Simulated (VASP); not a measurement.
# Br (Fm-3m) in VASP: notebook, part 2 of 2

VASP 6.6.1.

## (3) Single point, PBE (volume scaled by 1.05)

INCAR reads:

```
SYSTEM = Br
  PREC = Accurate
  ENCUT = 520
  EDIFF = 1E-7
  ISMEAR = -1
  SIGMA = 0.03
  LREAL = .FALSE.
  LASPH = .TRUE.
  NELM = 80
  ALGO = Normal
  ISIF = 2
  LWAVE = .FALSE.
  LCHARG = .FALSE.
  GGA = PE
  NBANDS = 10
```

KPOINTS reads:

```
Automatic mesh
0
G
  16 16 16
  0 0 0
```

POSCAR reads:

```
Br
1.0
    0.0000000000      2.4003834514      2.4003834514
    2.4003834514      0.0000000000      2.4003834514
    2.4003834514      2.4003834514      0.0000000000
Br
1
Direct
    0.0000000000      0.0000000000      0.0000000000
```

Potentials or basis: VASP PAW PBE potentials, release 64 (Br).

On the command line:

```console
$ cat potpaw_PBE.64/Br/POTCAR > POTCAR
$ mpirun -np 1 vasp_std > vasp.out
```

OUTCAR:

```text
SYSTEM = Br
   PREC = Accurate
   ENCUT = 520
   EDIFF = 1E-7
   ISMEAR = -1
   LREAL = .FALSE.
   LASPH = .TRUE.
   NELM = 80
   ISIF = 2
   GGA = PE

 ion  position               nearest neighbor table
   1  0.000  0.000  0.000-

  LATTYP: Found a face centered cubic cell.
 ALAT       =     4.8007669028

  Lattice vectors:

 A1 = (   0.0000000000,   2.4003834514,   2.4003834514)
 A2 = (   2.4003834514,   0.0000000000,   2.4003834514)
 A3 = (   2.4003834514,   2.4003834514,   0.0000000000)

Analysis of symmetry for initial positions (statically):
=====================================================================
 Subroutine PRICEL returns:
 Original cell was already a primitive cell.

 Routine SETGRP: Setting up the symmetry group for a
 face centered cubic supercell.

 Subroutine GETGRP returns: Found 48 space group operations
 (whereof 48 operations were pure point group operations)
 out of a pool of 48 trial point group operations.

The static configuration has the point symmetry O_h .

Analysis of symmetry for dynamics (positions and initial velocities):
=====================================================================
 Subroutine PRICEL returns:
 Original cell was already a primitive cell.

 Routine SETGRP: Setting up the symmetry group for a
 face centered cubic supercell.

 Subroutine GETGRP returns: Found 48 space group operations
 (whereof 48 operations were pure point group operations)
 out of a pool of 48 trial point group operations.

The dynamic configuration has the point symmetry O_h .

 Subroutine INISYM returns: Found 48 space group operations
 (whereof 48 operations are pure point group operations),
 and found     1 'primitive' translations

----------------------------------------------------------------------------------------

                                     Primitive cell

  volume of cell :      27.6613

  direct lattice vectors                    reciprocal lattice vectors
     0.000000000  2.400383451  2.400383451    -0.208300053  0.208300053  0.208300053
     2.400383451  0.000000000  2.400383451     0.208300053 -0.208300053  0.208300053
     2.400383451  2.400383451  0.000000000     0.208300053  0.208300053 -0.208300053

  length of vectors
     3.394654832  3.394654832  3.394654832     0.360786275  0.360786275  0.360786275

  position of ions in fractional coordinates (direct lattice)
     0.000000000  0.000000000  0.000000000

  ion indices of the primitive-cell ions
   primitive index   ion index
                 1           1

----------------------------------------------------------------------------------------

 KPOINTS: Automatic mesh

Automatic generation of k-mesh.
 Grid dimensions read from file:
 generate k-points for:   16   16   16

 Generating k-lattice:

  Cartesian coordinates                     Fractional coordinates (reciprocal lattice)
    -0.013018753  0.013018753  0.013018753     0.062500000  0.000000000  0.000000000
     0.013018753 -0.013018753  0.013018753     0.000000000  0.062500000  0.000000000
     0.013018753  0.013018753 -0.013018753     0.000000000  0.000000000  0.062500000

  Length of vectors
     0.022549142  0.022549142  0.022549142

  Shift w.r.t. Gamma in fractional coordinates (k-lattice)
     0.000000000  0.000000000  0.000000000

 Subroutine IBZKPT returns following result:
 ===========================================

 Found    145 irreducible k-points:

 Following reciprocal coordinates:
            Coordinates               Weight
  0.000000  0.000000  0.000000      1.000000
  0.062500  0.000000  0.000000      8.000000
  0.125000  0.000000  0.000000      8.000000
  0.187500  0.000000  0.000000      8.000000
  0.250000  0.000000  0.000000      8.000000
  0.312500  0.000000  0.000000      8.000000
[... 16 lines left out ...]
 -0.125000  0.062500  0.000000     24.000000
 -0.062500  0.062500  0.000000     12.000000
 [... further k-points ...]
   k-points           NKPTS =    145   k-points in BZ     NKDIM =    145   number of bands    NBANDS=     10
   number of dos      NEDOS =    301   number of ions     NIONS =      1
   total plane-waves  NPLWV =  21952
   dimension x,y,z NGX =    28 NGY =   28 NGZ =   28
   dimension x,y,z NGXF=    56 NGYF=   56 NGZF=   56
   ions per type =               1
   NGX,Y,Z   is equivalent  to a cutoff of  13.71, 13.71, 13.71 a.u.
   NGXF,Y,Z  is equivalent  to a cutoff of  27.42, 27.42, 27.42 a.u.
 SYSTEM =  Br
   PREC   = accura    normal or accurate (medium, high low for compatibility)
   ISTART =      0    job   : 0-new  1-cont  2-samecut
   ICHARG =      2    charge: 1-file 2-atom 10-const
   ISPIN  =      1    spin polarized calculation?
   LNONCOLLINEAR =      F non collinear calculations
   LSORBIT =      F    spin-orbit coupling
   LASPH  =      T    aspherical Exc in radial PAW
   ENCUT  =  520.0 eV  38.22 Ry    6.18 a.u.   6.31  6.31  6.31*2*pi/ulx,y,z
   NELM   =     80;   NELMIN=  2; NELMDL= -5     # of ELM steps
   EDIFF  = 0.1E-06   stopping-criterion for ELM
   LREAL  =      F    real-space projection
   EDIFFG = 0.1E-05   stopping-criterion for IOM
   NSW    =      0    number of steps for IOM
   IBRION =     -1    ionic relax: 0-MD 1-quasi-New 2-CG
   NFREE  =      0    steps in history (QN), initial steepest desc. (CG)
   ISIF   =      2    stress and relaxation
   ISYM   =      2    0-nonsym 1-usesym 2-fastsym
   POTIM  = 0.5000    time-step for ionic-motion
   TEBEG  =    0.0;   TEEND  =   0.0 temperature during run
   PSTRESS=    0.0 pullay stress
   NELECT =       7.0000    total number of electrons
   NUPDOWN=      -1.0000    fix difference up-down
   EMIN   =  10.00;   EMAX   =-10.00  energy-range for DOS
   EFERMI =   0.00;   METHOD = LEGACY
   ISMEAR =    -1;   SIGMA  =   0.03  broadening in eV -4-tet -1-fermi 0-gaus
   EFERMI_NEDOS =   21; number of points for ismear=-14 and -15
   IALGO  =     38    algorithm
   IMIX   =      4    mixing-type and parameters
     AMIX     =   0.40;   BMIX     =  1.00
     AMIX_MAG =   1.60;   BMIX_MAG =  1.00
  volume/ion in A,a.u.               =      27.66       186.67
  Fermi-wavevector in a.u.,A,eV,Ry     =   1.035500  1.956812 14.588994  1.072261
  Thomas-Fermi vector in A             =   2.169846
   LORBIT       =      0    0 simple, 1 ext, 2 COOP (PROOUT), +10 PAW based schemes
   GGA     = PE    functional components
   LHFCALC =     F    Hartree Fock is set to
   AEXX    =    0.0000 exact exchange contribution
   IVDW    =     0    specifies the selected vdW correction
   LEPSILON=     F    determine dielectric tensor
   LRPA    =     F    only Hartree local field effects (RPA)
 non-spin polarized calculation
  energy-cutoff  :      520.00
  volume of cell :       27.66
 maximum number of plane-waves:       757
 NGX is ok and might be reduce to    28
   NGX = 13   NGY = 13   NGZ = 13

 number of electron       7.0000001 magnetization

 Free energy of the ion-electron system (eV)
  ---------------------------------------------------
  ext. energy  EPLUGINS =         0.00000000
  ---------------------------------------------------
  free energy    TOTEN  =        -0.97502029 eV

  energy without entropy =       -0.96883816  energy(sigma->0) =       -0.97192922

 E-fermi :   1.0350     XC(G=0):  -9.0868

 val. band max:        1.0337885448   @ k =   0.3750   0.1250   0.0000
 cond. band min:       1.0372264765   @ k =   0.5000   0.1250   0.0000
 fundamental gap:      0.0034379317
 Fermi energy:         1.0350441717

 k-point     1 :       0.0000    0.0000    0.0000
  band No.  band energies     occupation
      1     -13.9456      2.00000
      2       1.8269      0.00000
      3       1.8269      0.00000
      4       1.8269      0.00000
      5       8.7769      0.00000
      6      13.5707      0.00000
      7      13.5707      0.00000
      8      13.5707      0.00000
      9      17.5826      0.00000
     10      17.5842      0.00000

 k-point     2 :       0.0625    0.0000    0.0000
  band No.  band energies     occupation
      1     -13.9075      2.00000
      2       1.5498      0.00000
      3       1.8016      0.00000
      4       1.8016      0.00000
      5       9.0301      0.00000
      6      13.3257      0.00000
      7      13.6599      0.00000
      8      13.6599      0.00000
      9      17.3102      0.00000
     10      17.3102      0.00000
[... 274 lines left out ...]
 k-point    24 :      -0.0625    0.0625    0.0000
  band No.  band energies     occupation
      1     -13.8450      2.00000
      2       1.1941      0.00991
      3       1.6519      0.00000
      4       1.8086      0.00000
      5       9.3996      0.00000
      6      12.9749      0.00000
      7      13.7530      0.00000
      8      13.8989      0.00000
      9      16.6330      0.00000
     10      17.3064      0.00000

 [... further k-points ...]
[... 5 lines left out ...]
  --------------------------------------------------------------------------------------
  -------------------------------------------------------------------------------------
  Total       -0.2107753     -0.2107753     -0.2107753     -0.0000000      0.0000000      0.0000000
  in kB      -12.2083926    -12.2083926    -12.2083926     -0.0000000      0.0000000      0.0000000
  external PRESSURE =     -12.2083926 kB  Pullay stress =       0.0000000 kB

 VOLUME and BASIS-vectors are now :
 -----------------------------------------------------------------------------
  energy-cutoff  :      520.00
  volume of cell :       27.66
      direct lattice vectors                 reciprocal lattice vectors
     0.000000000  2.400383451  2.400383451    -0.208300053  0.208300053  0.208300053
     2.400383451  0.000000000  2.400383451     0.208300053 -0.208300053  0.208300053
     2.400383451  2.400383451  0.000000000     0.208300053  0.208300053 -0.208300053

 POSITION                                       TOTAL-FORCE (eV/Angst)
 -----------------------------------------------------------------------------------
      0.00000      0.00000      0.00000         0.000000      0.000000      0.000000
 -----------------------------------------------------------------------------------
    total drift:                                0.000000      0.000000      0.000000

  FREE ENERGIE OF THE ION-ELECTRON SYSTEM (eV)
  ---------------------------------------------------
  free  energy   TOTEN  =        -0.9750202899 eV

  energy  without entropy=       -0.9688381558  energy(sigma->0) =       -0.97192922
```

Run time: 20 s. Hardware: 1 thread of Intel Xeon Platinum 8488C (Sapphire Rapids), shared host; peak memory 0.17 GiB.

Results:

```yaml
Free_energy: -0.9750 eV
Pressure: -1.2 GPa
```

Levels at points of the mesh, in eV from the Fermi level:
```tsv
k point	band 2	band 3	band 4	band 5	band 6	band 7
(0.00, 0.00, 0.00)	0.79	0.79	0.79	7.74	12.54	12.54
(0.50, 0.00, 0.00)	-4.17	0.21	0.21	8.36	11.93	11.93
(0.50, 0.50, 0.00)	-3.71	-0.98	-0.98	6.81	8.01	17.99
```

Caveat: the cell differs from its parent crystal (volume scaled by 1.05); an odd number of electrons without spin polarisation forces a metal; a magnetic or distorted state may lie lower.

## (4) Relaxation of cell and atoms, PBE

This run uses another cell than the first one, of 11.12 Å³/atom, 0.412 times its volume.

INCAR reads:

```
SYSTEM = Br
PREC     = Accurate       ! precision mode
ENCUT    = 600            ! plane-wave cutoff, eV
EDIFF    = 1E-6           ! SCF threshold, eV
ISMEAR   = -1             ! smearing method
SIGMA    = 0.03           ! smearing width, eV
LREAL    = .FALSE.        ! projectors in reciprocal space
LASPH    = .TRUE.         ! aspherical terms in the spheres
NELM     = 80             ! most SCF steps
ALGO     = Normal         ! electronic algorithm
ISIF     = 3              ! what is computed and relaxed
LWAVE    = .FALSE.        ! write WAVECAR
LCHARG   = .FALSE.        ! write CHGCAR
GGA      = PE             ! functional
IBRION   = 2              ! ionic algorithm
NSW      = 100            ! ionic steps
EDIFFG   = -0.005         ! ionic threshold
```

KPOINTS reads:

```
regular mesh
0
G
  16 16 16
  0 0 0
```

POSCAR reads:

```
Br
1.0
    0.0000000000      1.7717639764      1.7717639764
    1.7717639764      0.0000000000      1.7717639764
    1.7717639764      1.7717639764      0.0000000000
Br
1
Direct
    0.0000000000      0.0000000000      0.0000000000
```

On the command line:

```console
$ cat potpaw_PBE.64/Br/POTCAR > POTCAR
$ mpirun -np 1 vasp_std > vasp.out
```

Wall time 70 s (1 thread of Intel Xeon Platinum 8488C (Sapphire Rapids), shared host); peak memory 0.13 GiB.

The run converged. Its results:

| Quantity | Value |
| --- | --- |
| Free energy | -0.9753 eV |
| Relaxed volume | 26.26 Å³/atom |
| Relaxed cell | a = 3.337 Å, b = 3.337 Å, c = 3.337 Å, α = 60.00°, β = 60.00°, γ = 60.00° |
| Space group after relaxing (to 0.05 Å) | Fm-3m (No. 225) |
| Energy gained by relaxing | 4297.5 meV/atom |
| Ionic steps | 36 |
| Pressure after relaxing | 0.0 GPa |

Step by step:
```csv
step,energy change (eV),largest force (eV/Å),pressure (GPa),volume (Å³)
1,0.0000,0.0000,204.34,11.12
2,-3.7773,0.0000,-3.12,53.16
3,-4.2957,0.0000,0.84,25.57
4,-4.2883,0.0000,-1.54,28.07
5,-4.2975,0.0000,-0.10,26.38
6,-4.2972,0.0000,0.33,25.99
7,-4.2972,0.0000,0.34,25.99
8,-4.2972,0.0000,0.34,25.99
9,-4.2972,0.0000,0.33,25.99
10,-4.2972,0.0000,0.33,25.99
11,-4.2972,0.0000,0.33,25.99
12,-4.2972,0.0000,0.33,25.99
13,-4.2972,0.0000,0.33,25.99
14,-4.2972,0.0000,0.33,25.99
15,-4.2972,0.0000,0.33,25.99
16,-4.2972,0.0000,0.33,26.00
17,-4.2972,0.0000,0.34,26.00
18,-4.2972,0.0000,0.35,26.00
19,-4.2972,0.0000,0.31,26.01
20,-4.2973,0.0000,0.30,26.02
21,-4.2973,0.0000,0.27,26.05
22,-4.2974,0.0000,0.22,26.10
23,-4.2975,0.0000,0.11,26.20
24,-4.2975,0.0000,-0.09,26.41
25,-4.2975,0.0000,-0.05,26.32
26,-4.2975,0.0000,0.04,26.24
27,-4.2975,0.0000,0.06,26.24
28,-4.2975,0.0000,0.06,26.24
29,-4.2975,0.0000,0.05,26.24
30,-4.2975,0.0000,0.05,26.24
31,-4.2975,0.0000,0.05,26.24
32,-4.2975,0.0000,0.05,26.24
33,-4.2975,0.0000,0.06,26.25
34,-4.2975,0.0000,0.06,26.25
35,-4.2975,0.0000,0.04,26.25
36,-4.2975,0.0000,0.03,26.26
```

Final structure:
```
Br
1.0
     0.00000    2.35927    2.35927
     2.35927    0.00000    2.35927
     2.35927    2.35927    0.00000
Br
1
Cartesian
  0.0000 0.0000 0.0000
```

Levels at points of the mesh, in eV from the Fermi level:
```csv
k point,band 2,band 3,band 4,band 5,band 6,band 7
"(0.00, 0.00, 0.00)",0.87,0.87,0.87,8.02,12.55,12.55
"(0.50, 0.00, 0.00)",-4.53,0.23,0.23,8.37,11.91,11.91
"(0.50, 0.50, 0.00)",-4.03,-1.07,-1.07,6.64,7.83,18.62
```

Caveat: the volume moved by over 15 % at a fixed basis, so the end points are rough; an odd number of electrons without spin polarisation forces a metal; a magnetic or distorted state may lie lower.

## (5) Overview

| task | cell | cutoff (eV) | gap on the mesh (eV) | pressure (GPa) |
| --- | --- | --- | --- | --- |
| single point | a = 3.367 Å, angles 60.0°, 1 atom | 520 | none | -0.7 |
| single point | a = 3.395 Å, angles 60.0°, 1 atom | 520 | none | -1.2 |
| relaxation of cell and atoms | relaxed from a = 2.506 Å, angles 60.0°, 1 atom | 600 | none | 0.0 |

Alike in all rows: level PBE; potentials or basis VASP PAW PBE potentials, release 64 (Br); no spin polarisation; k mesh 16 × 16 × 16; smearing fermi-dirac 0.03 eV.

Caveats: an odd number of electrons without spin polarisation forces a metal; a magnetic or distorted state may lie lower; the volume moved by over 15 % at a fixed basis, so the end points are rough (some runs).

Total energies depend on the potentials used, so only differences within one code and one set of settings carry meaning.
